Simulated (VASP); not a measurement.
# TlCl (Pm-3m) in VASP: a series of runs

Runs on TlCl. Level: r2SCAN. Tasks: single point.

Everything below comes from runs of VASP 6.6.1. Logs are shortened: lines on timing, memory, paths and dates and some standing lists are left out, and cuts for length are marked.

**1. The cell of the first run**

Symmetry: Pm-3m, No. 221, cubic system. Conventional cell: a = 3.782 Å, b = 3.782 Å, c = 3.782 Å, α = 90.00°, β = 90.00°, γ = 90.00°. Tl (site symmetry m-3m) has 8 Cl at 3.28 Å and 6 Tl at 3.78 Å within 4.3 Å. Cl (site symmetry m-3m) has 8 Tl at 3.28 Å and 6 Cl at 3.78 Å within 4.3 Å.

**2. Single point, r2SCAN (27.05 Å³/atom)**

The input, POSCAR:

```
TlCl
1.0
    3.7821828372      0.0000000000      0.0000000000
    0.0000000000      3.7821828372      0.0000000000
    0.0000000000      0.0000000000      3.7821828372
Tl Cl
1 1
Direct
    0.0000000000      0.0000000000      0.0000000000
    0.5000000000      0.5000000000      0.5000000000
```

The input, INCAR.step1:

```
SYSTEM = TlCl
PREC     = Accurate       ! precision mode
ENCUT    = 550            ! plane-wave cutoff, eV
ISMEAR   = -1             ! smearing method
SIGMA    = 0.05           ! smearing width, eV
LREAL    = .FALSE.        ! projectors in reciprocal space
LASPH    = .TRUE.         ! aspherical terms in the spheres
NELM     = 120            ! most SCF steps
NBANDS   = 17             ! bands
GGA      = PE             ! functional
ALGO     = Normal         ! electronic algorithm
EDIFF    = 1E-5           ! SCF threshold, eV
LWAVE    = .TRUE.         ! write WAVECAR
LCHARG   = .FALSE.        ! write CHGCAR
GGA_COMPAT= .FALSE.
```

The input, INCAR.step2:

```
SYSTEM = TlCl
PREC     = Accurate       ! precision mode
ENCUT    = 550            ! plane-wave cutoff, eV
EDIFF    = 1E-6           ! SCF threshold, eV
ISMEAR   = -1             ! smearing method
SIGMA    = 0.05           ! smearing width, eV
LREAL    = .FALSE.        ! projectors in reciprocal space
LASPH    = .TRUE.         ! aspherical terms in the spheres
NELM     = 120            ! most SCF steps
ALGO     = Normal         ! electronic algorithm
ISIF     = 2              ! what is computed and relaxed
LWAVE    = .FALSE.        ! write WAVECAR
LCHARG   = .FALSE.        ! write CHGCAR
METAGGA  = R2SCAN         ! meta-GGA
LMIXTAU  = .TRUE.       
NBANDS   = 17             ! bands
ISTART   = 1            
GGA_COMPAT= .FALSE.
```

The input, KPOINTS:

```
Automatic mesh
0
G
  7 7 7
  0 0 0
```

Potentials or basis: VASP PAW PBE potentials, release 64 (Tl_d, Cl).

Launch:

```console
> cat potpaw_PBE.64/Tl_d/POTCAR potpaw_PBE.64/Cl/POTCAR > POTCAR
> cp INCAR.step1 INCAR
> mpirun -np 1 vasp_std > vasp.out
> cp INCAR.step2 INCAR
> mpirun -np 1 vasp_std > vasp.out
```

OUTCAR:

```text
SYSTEM = TlCl
   PREC = Accurate
   ENCUT = 550
   EDIFF = 1E-6
   ISMEAR = -1
   LREAL = .FALSE.
   LASPH = .TRUE.
   NELM = 120
   ISIF = 2
   METAGGA = R2SCAN
   ISTART = 1

 ion  position               nearest neighbor table
   1  0.000  0.000  0.000-   2 3.28   2 3.28   2 3.28   2 3.28   2 3.28   2 3.28   2 3.28   2 3.28

   2  0.500  0.500  0.500-   1 3.28   1 3.28   1 3.28   1 3.28   1 3.28   1 3.28   1 3.28   1 3.28

  LATTYP: Found a simple cubic cell.
 ALAT       =     3.7821828372

  Lattice vectors:

 A1 = (   3.7821828372,   0.0000000000,   0.0000000000)
 A2 = (   0.0000000000,   3.7821828372,   0.0000000000)
 A3 = (   0.0000000000,   0.0000000000,   3.7821828372)

Analysis of symmetry for initial positions (statically):
=====================================================================
 Subroutine PRICEL returns:
 Original cell was already a primitive cell.

 Routine SETGRP: Setting up the symmetry group for a
 simple cubic supercell.

 Subroutine GETGRP returns: Found 48 space group operations
 (whereof 48 operations were pure point group operations)
 out of a pool of 48 trial point group operations.

The static configuration has the point symmetry O_h .

Analysis of symmetry for dynamics (positions and initial velocities):
=====================================================================
 Subroutine PRICEL returns:
 Original cell was already a primitive cell.

 Routine SETGRP: Setting up the symmetry group for a
 simple cubic supercell.

 Subroutine GETGRP returns: Found 48 space group operations
 (whereof 48 operations were pure point group operations)
 out of a pool of 48 trial point group operations.

The dynamic configuration has the point symmetry O_h .

 Subroutine INISYM returns: Found 48 space group operations
 (whereof 48 operations are pure point group operations),
 and found     1 'primitive' translations

----------------------------------------------------------------------------------------

                                     Primitive cell

  volume of cell :      54.1038

  direct lattice vectors                    reciprocal lattice vectors
     3.782182837  0.000000000  0.000000000     0.264397583  0.000000000  0.000000000
     0.000000000  3.782182837  0.000000000     0.000000000  0.264397583  0.000000000
[... 74 lines left out ...]
   ISPIN  =      1    spin polarized calculation?
   LNONCOLLINEAR =      F non collinear calculations
   LSORBIT =      F    spin-orbit coupling
   LASPH  =      T    aspherical Exc in radial PAW
   ENCUT  =  550.0 eV  40.42 Ry    6.36 a.u.   7.23  7.23  7.23*2*pi/ulx,y,z
   NELM   =    120;   NELMIN=  2; NELMDL=  0     # of ELM steps
   EDIFF  = 0.1E-05   stopping-criterion for ELM
   LREAL  =      F    real-space projection
   EDIFFG = 0.1E-04   stopping-criterion for IOM
   NSW    =      0    number of steps for IOM
   IBRION =     -1    ionic relax: 0-MD 1-quasi-New 2-CG
   NFREE  =      0    steps in history (QN), initial steepest desc. (CG)
   ISIF   =      2    stress and relaxation
   ISYM   =      2    0-nonsym 1-usesym 2-fastsym
   POTIM  = 0.5000    time-step for ionic-motion
   TEBEG  =    0.0;   TEEND  =   0.0 temperature during run
   PSTRESS=    0.0 pullay stress
   NELECT =      20.0000    total number of electrons
   NUPDOWN=      -1.0000    fix difference up-down
   EMIN   =  10.00;   EMAX   =-10.00  energy-range for DOS
   EFERMI =   0.00;   METHOD = LEGACY
   ISMEAR =    -1;   SIGMA  =   0.05  broadening in eV -4-tet -1-fermi 0-gaus
   EFERMI_NEDOS =   21; number of points for ismear=-14 and -15
   IALGO  =     38    algorithm
   IMIX   =      4    mixing-type and parameters
     AMIX     =   0.40;   BMIX     =  1.00
     AMIX_MAG =   1.60;   BMIX_MAG =  1.00
  volume/ion in A,a.u.               =      27.05       182.56
  Fermi-wavevector in a.u.,A,eV,Ry     =   1.174922  2.220280 18.782045  1.380441
  Thomas-Fermi vector in A             =   2.311311
   LORBIT       =      0    0 simple, 1 ext, 2 COOP (PROOUT), +10 PAW based schemes
   METAGGA = R2SCAN    functional components
   LHFCALC =     F    Hartree Fock is set to
   AEXX    =    0.0000 exact exchange contribution
   IVDW    =     0    specifies the selected vdW correction
   LEPSILON=     F    determine dielectric tensor
   LRPA    =     F    only Hartree local field effects (RPA)
 non-spin polarized calculation
  energy-cutoff  :      550.00
  volume of cell :       54.10
 maximum number of plane-waves:      1595
 NGX is ok and might be reduce to    30
   NGX = 15   NGY = 15   NGZ = 15

 number of electron      20.0000004 magnetization

 Free energy of the ion-electron system (eV)
  ---------------------------------------------------
  ext. energy  EPLUGINS =         0.00000000
  ---------------------------------------------------
  free energy    TOTEN  =       -61.53942414 eV

  energy without entropy =      -61.53942414  energy(sigma->0) =      -61.53942414

 E-fermi :   3.7394     XC(G=0):  -9.8392

 val. band max:        2.7253785672   @ k =   0.4286   0.0000   0.0000
 cond. band min:       5.6107308799   @ k =   0.4286   0.0000   0.0000
 fundamental gap:      2.8853523127
 Fermi energy:         3.7393661480

 k-point     1 :       0.0000    0.0000    0.0000
  band No.  band energies     occupation
      1     -11.7827      2.00000
      2      -7.4773      2.00000
      3      -7.4773      2.00000
      4      -7.1964      2.00000
      5      -7.1964      2.00000
      6      -7.1964      2.00000
[... 377 lines left out ...]
      4      -7.3646      2.00000
      5      -7.1388      2.00000
      6      -7.1388      2.00000
[... 9 lines left out ...]
     16      16.4205      0.00000
     17      20.9411      0.00000

------------------------ aborting loop because EDIFF is reached ----------------------------------------

  FORCE on cell =-STRESS in cart. coord.  units (eV):
  Direction    XX          YY          ZZ          XY          YZ          ZX
  --------------------------------------------------------------------------------------
  -------------------------------------------------------------------------------------
  Total        0.4503401      0.4503401      0.4503401     -0.0000000      0.0000000      0.0000000
  in kB       13.3359395     13.3359395     13.3359395     -0.0000000      0.0000000      0.0000000
  external PRESSURE =      13.3359395 kB  Pullay stress =       0.0000000 kB

 VOLUME and BASIS-vectors are now :
 -----------------------------------------------------------------------------
  energy-cutoff  :      550.00
  volume of cell :       54.10
      direct lattice vectors                 reciprocal lattice vectors
     3.782182837  0.000000000  0.000000000     0.264397583  0.000000000  0.000000000
     0.000000000  3.782182837  0.000000000     0.000000000  0.264397583  0.000000000
     0.000000000  0.000000000  3.782182837     0.000000000  0.000000000  0.264397583

 POSITION                                       TOTAL-FORCE (eV/Angst)
 -----------------------------------------------------------------------------------
      0.00000      0.00000      0.00000         0.000000      0.000000      0.000000
      1.89109      1.89109      1.89109         0.000000      0.000000      0.000000
 -----------------------------------------------------------------------------------
    total drift:                                0.000000     -0.000000     -0.000000

  FREE ENERGIE OF THE ION-ELECTRON SYSTEM (eV)
  ---------------------------------------------------
  free  energy   TOTEN  =       -61.5394241422 eV

  energy  without entropy=      -61.5394241421  energy(sigma->0) =      -61.53942414
```

It took 56 s on 1 thread of Intel Xeon Platinum 8488C (Sapphire Rapids), shared host; peak memory 0.17 GiB.

What came out:

```
Free energy            : -61.5394 eV
Pressure               : 1.3 GPa
Band gap on the k mesh : 2.89 eV
```

Caveat: the PAW data sets were made with another functional, which shifts forces and pressure a little; spin-orbit coupling is left out, which moves the levels of the heavy elements; an odd mesh through Γ misses points on the zone boundary, where band edges can lie.

**3. Single point, r2SCAN (27.62 Å³/atom)**

This run uses another cell than the first one, of 27.62 Å³/atom.

The input, POSCAR:

```
TlCl
1.0
    3.8082676810      0.0000000000      0.0000000000
    0.0000000000      3.8082676810      0.0000000000
    0.0000000000      0.0000000000      3.8082676810
Tl Cl
1 1
Direct
    0.0000000000      0.0000000000      0.0000000000
    0.5000000000      0.5000000000      0.5000000000
```

The input, INCAR.step1:

```
SYSTEM = TlCl
PREC = Accurate
ENCUT = 550
ISMEAR = -1
SIGMA = 0.05
LREAL = .FALSE.
LASPH = .TRUE.
NELM = 120
NBANDS = 17
GGA = PE
ALGO = Normal
EDIFF = 1E-5
LWAVE = .TRUE.
LCHARG = .FALSE.
GGA_COMPAT = .FALSE.
```

The input, INCAR.step2:

```
SYSTEM = TlCl
PREC = Accurate
ENCUT = 550
EDIFF = 1E-6
ISMEAR = -1
SIGMA = 0.05
LREAL = .FALSE.
LASPH = .TRUE.
NELM = 120
ALGO = Normal
ISIF = 2
LWAVE = .FALSE.
LCHARG = .FALSE.
METAGGA = R2SCAN
LMIXTAU = .TRUE.
NBANDS = 17
ISTART = 1
GGA_COMPAT = .FALSE.
```

KPOINTS is that of step 2.

Potentials or basis: VASP PAW PBE potentials, release 64 (Tl_d, Cl).

Launch:

```console
> cat potpaw_PBE.64/Tl_d/POTCAR potpaw_PBE.64/Cl/POTCAR > POTCAR
> cp INCAR.step1 INCAR
> mpirun -np 1 vasp_std > vasp.out
> cp INCAR.step2 INCAR
> mpirun -np 1 vasp_std > vasp.out
```

Run time: 55 s. Hardware: 1 thread of Intel Xeon Platinum 8488C (Sapphire Rapids), shared host; peak memory 0.18 GiB.

The run converged. Its results:

```
Free energy            : -61.5468 eV
Pressure               : 0.6 GPa
Band gap on the k mesh : 2.92 eV
```

Levels at points of the mesh, in eV from the valence-band top:
```csv
k point,band 6,band 7,band 8,band 9,band 10,band 11,band 12,band 13,band 14,band 15
"(0.00, 0.00, 0.00)",-9.89,-4.39,-1.54,-1.54,-1.54,8.49,8.49,8.59,8.59,8.59
```

Caveat: the PAW data sets were made with another functional, which shifts forces and pressure a little; spin-orbit coupling is left out, which moves the levels of the heavy elements; an odd mesh through Γ misses points on the zone boundary, where band edges can lie.

**4. Single point, r2SCAN (28.18 Å³/atom)**

This run uses another cell than the first one, of 28.18 Å³/atom.

The input, POSCAR:

```
TlCl
1.0
    3.8340000000      0.0000000000      0.0000000000
    0.0000000000      3.8340000000      0.0000000000
    0.0000000000      0.0000000000      3.8340000000
Tl Cl
1 1
Direct
    0.0000000000      0.0000000000      0.0000000000
    0.5000000000      0.5000000000      0.5000000000
```

The input, INCAR.step1:

```
PREC = Accurate
ENCUT = 550
ISMEAR = -1
SIGMA = 0.05
LREAL = F
LASPH = T
NELM = 120
NBANDS = 17
GGA = PE
ALGO = Normal
EDIFF = 1E-5
LWAVE = T
LCHARG = F
GGA_COMPAT = F
```

The input, INCAR.step2:

```
PREC = Accurate
ENCUT = 550
EDIFF = 1E-6
ISMEAR = -1
SIGMA = 0.05
LREAL = F
LASPH = T
NELM = 120
ALGO = Normal
ISIF = 2
LWAVE = F
LCHARG = T
METAGGA = R2SCAN
LMIXTAU = T
LELF = T
LVHAR = T
NBANDS = 17
ISTART = 1
GGA_COMPAT = F
```

The input, KPOINTS:

```
regular mesh
0
Gamma
  7 7 7
```

Launch:

```console
> cat potpaw_PBE.64/Tl_d/POTCAR potpaw_PBE.64/Cl/POTCAR > POTCAR
> cp INCAR.step1 INCAR
> mpirun -np 1 vasp_std > vasp.out
> cp INCAR.step2 INCAR
> mpirun -np 1 vasp_std > vasp.out
```

Run time: 54 s. Hardware: 1 thread of Intel Xeon Platinum 8488C (Sapphire Rapids), shared host; peak memory 0.17 GiB.

Results (log left out):

* Free energy: -61.5497 eV
* Pressure: 0.0 GPa
* Band gap on the k mesh: 2.94 eV

Levels at points of the mesh, in eV from the valence-band top:
| k point | band 8 | band 9 | band 10 | band 11 | band 12 | band 13 |
| --- | --- | --- | --- | --- | --- | --- |
| (0.00, 0.00, 0.00) | -1.45 | -1.45 | -1.45 | 8.51 | 8.51 | 8.51 |

Caveat: the PAW data sets were made with another functional, which shifts forces and pressure a little; spin-orbit coupling is left out, which moves the levels of the heavy elements; an odd mesh through Γ misses points on the zone boundary, where band edges can lie.

**5. Single point, r2SCAN (28.74 Å³/atom)**

This run uses another cell than the first one, of 28.74 Å³/atom.

The input, POSCAR:

```
TlCl
1.0
    3.8593914685      0.0000000000      0.0000000000
    0.0000000000      3.8593914685      0.0000000000
    0.0000000000      0.0000000000      3.8593914685
Tl Cl
1 1
Direct
    0.0000000000      0.0000000000      0.0000000000
    0.5000000000      0.5000000000      0.5000000000
```

INCAR.step1 is that of step 4.

INCAR.step2 is that of step 4.

KPOINTS is that of step 4.

Launch:

```console
> cat potpaw_PBE.64/Tl_d/POTCAR potpaw_PBE.64/Cl/POTCAR > POTCAR
> cp INCAR.step1 INCAR
> mpirun -np 1 vasp_std > vasp.out
> cp INCAR.step2 INCAR
> mpirun -np 1 vasp_std > vasp.out
```

It took 58 s on 1 thread of Intel Xeon Platinum 8488C (Sapphire Rapids), shared host; peak memory 0.17 GiB.

It converged, with:

```yaml
Free_energy: -61.5485 eV
Pressure: -0.5 GPa
Band_gap_on_the_k_mesh: 2.97 eV
```

Levels at points of the mesh, in eV from the valence-band top:
| k point | band 8 | band 9 | band 10 | band 11 | band 12 | band 13 |
| --- | --- | --- | --- | --- | --- | --- |
| (0.00, 0.00, 0.00) | -1.36 | -1.36 | -1.36 | 8.42 | 8.42 | 8.42 |

Caveat: the PAW data sets were made with another functional, which shifts forces and pressure a little; spin-orbit coupling is left out, which moves the levels of the heavy elements; an odd mesh through Γ misses points on the zone boundary, where band edges can lie.

**6. The runs side by side**

| cell | gap on the mesh (eV) | pressure (GPa) |
| --- | --- | --- |
| a = 3.782 Å, 2 atoms | 2.89 | 1.3 |
| a = 3.808 Å, 2 atoms | 2.92 | 0.6 |
| a = 3.834 Å, 2 atoms | 2.94 | 0.0 |
| a = 3.859 Å, 2 atoms | 2.97 | -0.5 |

Alike in all rows: task single point; level r2SCAN; potentials or basis VASP PAW PBE potentials, release 64 (Tl_d, Cl); no spin polarisation; k mesh 7 × 7 × 7; cutoff (eV) 550; smearing fermi-dirac 0.05 eV.

Caveats: the PAW data sets were made with another functional, which shifts forces and pressure a little; spin-orbit coupling is left out, which moves the levels of the heavy elements; an odd mesh through Γ misses points on the zone boundary, where band edges can lie.

Absolute energies hang on the potentials; compare differences alone.
